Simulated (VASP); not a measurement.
Runs of VASP 6.6.1 on KI. The structure is that of space group P4/mmm (No. 123), or close to it. The cells are those of the table. 

| cell | gap on the mesh (eV) | pressure (GPa) |
| --- | --- | --- |
| a = 4.463, b = 4.463, c = 4.120 Å, 2 atoms | 2.73 | -0.9 |
| a = 4.463, b = 4.463, c = 3.948 Å, 2 atoms | 2.50 | -0.3 |
| a = 4.120, b = 4.120, c = 4.463 Å, 2 atoms | 3.01 | 0.1 |
| a = 4.291, b = 4.291, c = 4.634 Å, 2 atoms | (b) | -1.3 |
| a = 4.634, b = 4.634, c = 3.948 Å, 2 atoms | 2.14 | -1.0 |
| a = 4.634, b = 4.634, c = 4.120 Å, 2 atoms | 2.40 | (a) |
| a = 4.120, b = 4.120, c = 4.634 Å, 2 atoms | 2.74 | -0.4 |
| a = 4.634, b = 4.634, c = 4.291 Å, 2 atoms | 2.58 | -1.7 |

Alike in all rows: task single point; level PBEsol; potentials or basis VASP PAW PBE potentials, release 64 (K_sv, I); no spin polarisation; k mesh 6 × 6 × 6; cutoff (eV) 520; smearing gaussian 0.05 eV.

Q: Fill in the values left out.

A: (a) -1.5; (b) 2.81.

Caveats: the PAW data sets were made with another functional, which shifts forces and pressure a little; spin-orbit coupling is left out, which moves the levels of the heavy elements.

A k mesh can miss the band edges, and the runs leave out spin-orbit coupling on I.

Time and hardware: 8 timed runs behind this (PBEsol single point; inputs of 2 atoms) took 32 to 44 s of wall time each (median 41 s), on one MPI rank of Intel Xeon Platinum 8259CL (Skylake/Cascade Lake). Launch command: `mpirun -np 1 vasp_std > vasp.out`. The hosts were shared with other jobs, which can slow a run.
